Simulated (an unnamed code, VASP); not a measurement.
One calculation of HfMg3Cu, two programs

```
Mg Hf Cu
1.0
     3.67183    0.00000    0.00000
     0.00000    3.67183    0.00000
     0.00000    0.00000    8.29486
Mg Hf Cu
3 1 1
Direct
  0.50000 0.50000 0.50000
  0.00000 0.00000 0.29437
  0.00000 0.00000 0.70563
  0.50000 0.50000 0.00000
  0.00000 0.00000 0.00000
```

Alike in both runs: functional PBE; k mesh 4 × 4 × 4; occupations gaussian, width 0.1 eV; no spin polarisation.

The unnamed code relaxed the structure, and its values are those at the end. VASP's run is a single point on that final structure, the one shown.

```csv
,VASP,unnamed code
version,VASP 6.6.1,unnamed code
potentials or method,"VASP PAW PBE potentials, release 64 (Mg, Hf_pv, Cu)","scalar-relativistic, plane waves, PAW"
plane-wave cutoff (eV),520,420
valence electrons in the cell,27,75
```

```tsv
	VASP	unnamed code	unnamed code less VASP
gap on the k mesh at the Fermi level (eV)	none	none	-
pressure (GPa)	-0.3	0.0	+0.26
rms of the force components (eV/Å)	0.003	0.004	+0.0005
```

A gap of «none» marks a metal or a gap that the smearing closes. VASP's potentials hold 27 valence electrons a cell and the unnamed code's 75, so a difference there can come from the potentials and not from the codes.

The k mesh is coarse, so the values compare programs but aren't converged. Neither program's run includes spin-orbit coupling.

Time and hardware:

|  | unnamed code | VASP |
| --- | --- | --- |
| wall time | 101 s | not given |
| run on | 1 thread | 1 core |
| processor | Intel Xeon at 2.7 GHz | Intel Xeon Platinum 8488C (Sapphire Rapids) |
| launch command | `dft run input.yaml --threads 1 --pin off --max-ram 2560MiB --backend cpu --events-out ev --progress --plain --runs-dir out` | `mpirun -np 1 vasp_std > vasp.out` |

Each run was timed once on a host shared with other jobs, which can slow it. The unnamed code's time covers its whole relaxation, of 20 steps. The unnamed code was a development build.
